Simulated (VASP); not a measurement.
# Pb (I4/mmm) in VASP: single point with PBE

Aim: the single point of Pb with PBE.

Everything below comes from runs of VASP 6.6.1. Logs are shortened: lines on timing, memory, paths and dates and some standing lists are left out, and cuts for length are marked.

## (1) The cell of the first run

It takes space group I4/mmm (No. 139, tetragonal). The conventional cell has a = 4.809 Å, b = 4.809 Å, c = 9.211 Å, α = 90.00°, β = 90.00°, γ = 90.00°. Pb (site symmetry -4m2) has 8 Pb at 3.33 to 3.40 Å within 4.4 Å. Pb (site symmetry 4/mmm) has 8 Pb at 3.33 Å within 4.4 Å.

## (2) Single point, PBE

File INCAR:

```
PREC = Accurate ; ENCUT = 500
EDIFF = 1E-6 ; ISMEAR = 0
SIGMA = 0.1 ; LREAL = F
LASPH = T ; NELM = 120
ALGO = Normal ; ISIF = 2
LWAVE = F ; LCHARG = F
GGA = PE ; NBANDS = 28
GGA_COMPAT = F
```

File KPOINTS:

```
regular mesh
0
Gamma
  7 7 7
```

File POSCAR:

```
Pb
1.0
   -2.4045320000      2.4045320000      4.6055550000
    2.4045320000     -2.4045320000      4.6055550000
    2.4045320000      2.4045320000     -4.6055550000
Pb
3
Direct
    0.7500000000      0.2500000000      0.5000000000
    0.2500000000      0.7500000000      0.5000000000
    0.5000000000      0.5000000000      0.0000000000
```

Potentials or basis: VASP PAW PBE potentials, release 64 (Pb_d).

The run is started by

```bash
$ cat potpaw_PBE.64/Pb_d/POTCAR > POTCAR
$ mpirun -np 1 vasp_std > vasp.out
```

OUTCAR:

```text
PREC = Accurate
   ENCUT = 500
   EDIFF = 1E-6
   ISMEAR = 0
   LREAL = F
   LASPH = T
   NELM = 120
   ISIF = 2
   GGA = PE

 ion  position               nearest neighbor table
   1  0.750  0.250  0.500-   3 3.33   3 3.33   3 3.33   3 3.33   2 3.40   2 3.40   2 3.40   2 3.40

   2  0.250  0.750  0.500-   3 3.33   3 3.33   3 3.33   3 3.33   1 3.40   1 3.40   1 3.40   1 3.40

   3  0.500  0.500  0.000-   2 3.33   1 3.33   1 3.33   2 3.33   1 3.33   2 3.33   2 3.33   1 3.33

  LATTYP: Found a body centered tetragonal cell.
 ALAT       =     4.8090640000
 C/A-ratio  =     1.9153644036

  Lattice vectors:

 A1 = (  -2.4045320000,   2.4045320000,   4.6055550000)
 A2 = (   2.4045320000,  -2.4045320000,   4.6055550000)
 A3 = (   2.4045320000,   2.4045320000,  -4.6055550000)

Analysis of symmetry for initial positions (statically):
=====================================================================
 Subroutine PRICEL returns:
 Original cell was already a primitive cell.

 Routine SETGRP: Setting up the symmetry group for a
 body centered tetragonal supercell.

 Subroutine GETGRP returns: Found 16 space group operations
 (whereof 16 operations were pure point group operations)
 out of a pool of 16 trial point group operations.

The static configuration has the point symmetry D_4h.

Analysis of symmetry for dynamics (positions and initial velocities):
=====================================================================
 Subroutine PRICEL returns:
 Original cell was already a primitive cell.

 Routine SETGRP: Setting up the symmetry group for a
 body centered tetragonal supercell.

 Subroutine GETGRP returns: Found 16 space group operations
 (whereof 16 operations were pure point group operations)
 out of a pool of 16 trial point group operations.

The dynamic configuration has the point symmetry D_4h.

 Subroutine INISYM returns: Found 16 space group operations
 (whereof 16 operations are pure point group operations),
 and found     1 'primitive' translations

----------------------------------------------------------------------------------------

                                     Primitive cell

  volume of cell :     106.5131

  direct lattice vectors                    reciprocal lattice vectors
    -2.404532000  2.404532000  4.605555000     0.000000000  0.207940672  0.108564549
     2.404532000 -2.404532000  4.605555000     0.207940672  0.000000000  0.108564549
     2.404532000  2.404532000 -4.605555000     0.207940672  0.207940672  0.000000000

  length of vectors
     5.724917915  5.724917915  5.724917915     0.234575328  0.234575328  0.294072519

  position of ions in fractional coordinates (direct lattice)
     0.750000000  0.250000000  0.500000000
     0.250000000  0.750000000  0.500000000
     0.500000000  0.500000000  0.000000000

  ion indices of the primitive-cell ions
   primitive index   ion index
                 1           1
                 2           2
                 3           3

----------------------------------------------------------------------------------------

 KPOINTS: regular mesh

Automatic generation of k-mesh.
 Grid dimensions read from file:
 generate k-points for:    7    7    7

 Generating k-lattice:

  Cartesian coordinates                     Fractional coordinates (reciprocal lattice)
     0.000000000  0.029705810  0.015509221     0.142857143 -0.000000000  0.000000000
     0.029705810  0.000000000  0.015509221    -0.000000000  0.142857143  0.000000000
     0.029705810  0.029705810  0.000000000     0.000000000  0.000000000  0.142857143

  Length of vectors
     0.033510761  0.033510761  0.042010360

  Shift w.r.t. Gamma in fractional coordinates (k-lattice)
     0.000000000  0.000000000  0.000000000

 Subroutine IBZKPT returns following result:
 ===========================================

 Found     40 irreducible k-points:

 Following reciprocal coordinates:
            Coordinates               Weight
  0.000000  0.000000  0.000000      1.000000
  0.142857  0.000000 -0.000000      8.000000
  0.285714  0.000000  0.000000      8.000000
  0.428571 -0.000000  0.000000      8.000000
  0.142857  0.142857 -0.000000      8.000000
  0.285714  0.142857  0.000000     16.000000
[... 16 lines left out ...]
 -0.142857  0.285714  0.142857      8.000000
 -0.428571  0.428571  0.142857      8.000000
 [... further k-points ...]
   k-points           NKPTS =     40   k-points in BZ     NKDIM =     40   number of bands    NBANDS=     28
   number of dos      NEDOS =    301   number of ions     NIONS =      3
   total plane-waves  NPLWV =  74088
   dimension x,y,z NGX =    42 NGY =   42 NGZ =   42
   dimension x,y,z NGXF=    84 NGYF=   84 NGZF=   84
   ions per type =               3
   NGX,Y,Z   is equivalent  to a cutoff of  12.20, 12.20, 12.20 a.u.
   NGXF,Y,Z  is equivalent  to a cutoff of  24.39, 24.39, 24.39 a.u.
 SYSTEM =  unknown system
   PREC   = accura    normal or accurate (medium, high low for compatibility)
   ISTART =      0    job   : 0-new  1-cont  2-samecut
   ICHARG =      2    charge: 1-file 2-atom 10-const
   ISPIN  =      1    spin polarized calculation?
   LNONCOLLINEAR =      F non collinear calculations
   LSORBIT =      F    spin-orbit coupling
   LASPH  =      T    aspherical Exc in radial PAW
   ENCUT  =  500.0 eV  36.75 Ry    6.06 a.u.  10.44 10.44 10.44*2*pi/ulx,y,z
   NELM   =    120;   NELMIN=  2; NELMDL= -5     # of ELM steps
   EDIFF  = 0.1E-05   stopping-criterion for ELM
   LREAL  =      F    real-space projection
   EDIFFG = 0.1E-04   stopping-criterion for IOM
   NSW    =      0    number of steps for IOM
   IBRION =     -1    ionic relax: 0-MD 1-quasi-New 2-CG
   NFREE  =      0    steps in history (QN), initial steepest desc. (CG)
   ISIF   =      2    stress and relaxation
   ISYM   =      2    0-nonsym 1-usesym 2-fastsym
   POTIM  = 0.5000    time-step for ionic-motion
   TEBEG  =    0.0;   TEEND  =   0.0 temperature during run
   PSTRESS=    0.0 pullay stress
   NELECT =      42.0000    total number of electrons
   NUPDOWN=      -1.0000    fix difference up-down
   EMIN   =  10.00;   EMAX   =-10.00  energy-range for DOS
   EFERMI =   0.00;   METHOD = LEGACY
   ISMEAR =     0;   SIGMA  =   0.10  broadening in eV -4-tet -1-fermi 0-gaus
   EFERMI_NEDOS =   21; number of points for ismear=-14 and -15
   IALGO  =     38    algorithm
   IMIX   =      4    mixing-type and parameters
     AMIX     =   0.40;   BMIX     =  1.00
     AMIX_MAG =   1.60;   BMIX_MAG =  1.00
  volume/ion in A,a.u.               =      35.50       239.60
  Fermi-wavevector in a.u.,A,eV,Ry     =   1.200485  2.268589 19.608244  1.441165
  Thomas-Fermi vector in A             =   2.336320
   LORBIT       =      0    0 simple, 1 ext, 2 COOP (PROOUT), +10 PAW based schemes
   GGA     = PE    functional components
   LHFCALC =     F    Hartree Fock is set to
   AEXX    =    0.0000 exact exchange contribution
   IVDW    =     0    specifies the selected vdW correction
   LEPSILON=     F    determine dielectric tensor
   LRPA    =     F    only Hartree local field effects (RPA)
 non-spin polarized calculation
 Gauss-broadening in eV      SIGMA  =   0.10
  energy-cutoff  :      500.00
  volume of cell :      106.51
 maximum number of plane-waves:      2721
 NGX is ok and might be reduce to    42
   NGX = 21   NGY = 21   NGZ = 21

 number of electron      41.9999995 magnetization

 Free energy of the ion-electron system (eV)
  ---------------------------------------------------
  ext. energy  EPLUGINS =         0.00000000
  ---------------------------------------------------
  free energy    TOTEN  =       -10.36173975 eV

  energy without entropy =      -10.35573962  energy(sigma->0) =      -10.35873968

 E-fermi :   5.5653     XC(G=0):  -9.2462

 val. band max:        5.5347810608   @ k =   0.2857   0.1429   0.1429
 cond. band min:       5.6220619606   @ k =  -0.4286   0.4286   0.2857
 fundamental gap:      0.0872808999
 Fermi energy:         5.5653117169

 k-point     1 :       0.0000    0.0000    0.0000
  band No.  band energies     occupation
      1     -11.6260      2.00000
      2     -11.5272      2.00000
      3     -11.4802      2.00000
      4     -11.4615      2.00000
      5     -11.4615      2.00000
      6     -11.4223      2.00000
[... 20 lines left out ...]
     27      10.1390      0.00000
     28      10.1390      0.00000

 k-point     2 :       0.1429    0.0000   -0.0000
  band No.  band energies     occupation
      1     -11.6022      2.00000
      2     -11.5194      2.00000
      3     -11.4892      2.00000
      4     -11.4861      2.00000
      5     -11.4504      2.00000
      6     -11.4099      2.00000
[... 20 lines left out ...]
     27       9.6239      0.00000
     28      10.3149      0.00000

 k-point     3 :       0.2857    0.0000    0.0000
  band No.  band energies     occupation
      1     -11.5373      2.00000
      2     -11.5172      2.00000
      3     -11.5167      2.00000
      4     -11.4551      2.00000
      5     -11.4389      2.00000
      6     -11.3898      2.00000
[... 20 lines left out ...]
     27      10.0167      0.00000
     28      11.6945      0.00000

 k-point     4 :       0.4286   -0.0000    0.0000
  band No.  band energies     occupation
      1     -11.5408      2.00000
      2     -11.5058      2.00000
      3     -11.4357      2.00000
      4     -11.4341      2.00000
      5     -11.3931      2.00000
      6     -11.3741      2.00000
[... 20 lines left out ...]
     27      11.0190      0.00000
     28      12.0623      0.00000

 k-point     5 :       0.1429    0.1429   -0.0000
  band No.  band energies     occupation
      1     -11.5849      2.00000
      2     -11.5345      2.00000
      3     -11.4951      2.00000
      4     -11.4829      2.00000
      5     -11.4494      2.00000
      6     -11.4033      2.00000
[... 20 lines left out ...]
     27      10.7245      0.00000
     28      11.0598      0.00000

 k-point     6 :       0.2857    0.1429    0.0000
  band No.  band energies     occupation
      1     -11.5454      2.00000
      2     -11.5378      2.00000
      3     -11.5009      2.00000
      4     -11.4417      2.00000
      5     -11.4263      2.00000
      6     -11.4039      2.00000
[... 463 lines left out ...]
      5     -11.4305      2.00000
      6     -11.4268      2.00000
[... 20 lines left out ...]
     27      11.6130      0.00000
     28      12.5216      0.00000

 k-point    22 :      -0.2857    0.2857    0.1429
  band No.  band energies     occupation
      1     -11.5150      2.00000
      2     -11.4980      2.00000
      3     -11.4470      2.00000
      4     -11.4447      2.00000
      5     -11.4199      2.00000
      6     -11.3834      2.00000
[... 20 lines left out ...]
     27      11.1018      0.00000
     28      12.1747      0.00000

 k-point    23 :      -0.1429    0.2857    0.1429
  band No.  band energies     occupation
      1     -11.5254      2.00000
      2     -11.4888      2.00000
      3     -11.4463      2.00000
      4     -11.4422      2.00000
      5     -11.4042      2.00000
      6     -11.3877      2.00000
[... 20 lines left out ...]
     27      11.2812      0.00000
     28      12.5616      0.00000

 k-point    24 :      -0.4286    0.4286    0.1429
  band No.  band energies     occupation
      1     -11.5212      2.00000
      2     -11.4826      2.00000
      3     -11.4816      2.00000
      4     -11.4646      2.00000
      5     -11.4591      2.00000
      6     -11.4072      2.00000
[... 20 lines left out ...]
     27      10.9958      0.00000
     28      11.6711      0.00000

 [... further k-points ...]

------------------------ aborting loop because EDIFF is reached ----------------------------------------

  FORCE on cell =-STRESS in cart. coord.  units (eV):
  Direction    XX          YY          ZZ          XY          YZ          ZX
  --------------------------------------------------------------------------------------
  -------------------------------------------------------------------------------------
  Total        0.9311068      0.9311068      0.3094540      0.0000000     -0.0000000      0.0000000
  in kB       14.0057706     14.0057706      4.6548276      0.0000000     -0.0000000      0.0000000
  external PRESSURE =      10.8887896 kB  Pullay stress =       0.0000000 kB

 VOLUME and BASIS-vectors are now :
 -----------------------------------------------------------------------------
  energy-cutoff  :      500.00
  volume of cell :      106.51
      direct lattice vectors                 reciprocal lattice vectors
    -2.404532000  2.404532000  4.605555000     0.000000000  0.207940672  0.108564549
     2.404532000 -2.404532000  4.605555000     0.207940672  0.000000000  0.108564549
     2.404532000  2.404532000 -4.605555000     0.207940672  0.207940672  0.000000000

 POSITION                                       TOTAL-FORCE (eV/Angst)
 -----------------------------------------------------------------------------------
     -0.00000      2.40453      2.30278         0.000000      0.000000      0.000000
      2.40453     -0.00000      2.30278        -0.000000      0.000000     -0.000000
      0.00000      0.00000      4.60555         0.000000     -0.000000      0.000000
 -----------------------------------------------------------------------------------
    total drift:                               -0.000000      0.000000      0.000000

  FREE ENERGIE OF THE ION-ELECTRON SYSTEM (eV)
  ---------------------------------------------------
  free  energy   TOTEN  =       -10.3617397520 eV

  energy  without entropy=      -10.3557396156  energy(sigma->0) =      -10.35873968
```

Run time: 1.7 min. Hardware: 1 thread of AMD EPYC 7R43 (Zen 3), shared host; peak memory 0.25 GiB.

Results:

```
Free energy            : -10.3617 eV
Pressure               : 1.1 GPa
Band gap on the k mesh : zero (band 21 reaches 6.26 eV, above the bottom of band 22 at 4.52 eV)
```

Caveat: spin-orbit coupling is left out, which moves the levels of the heavy elements.
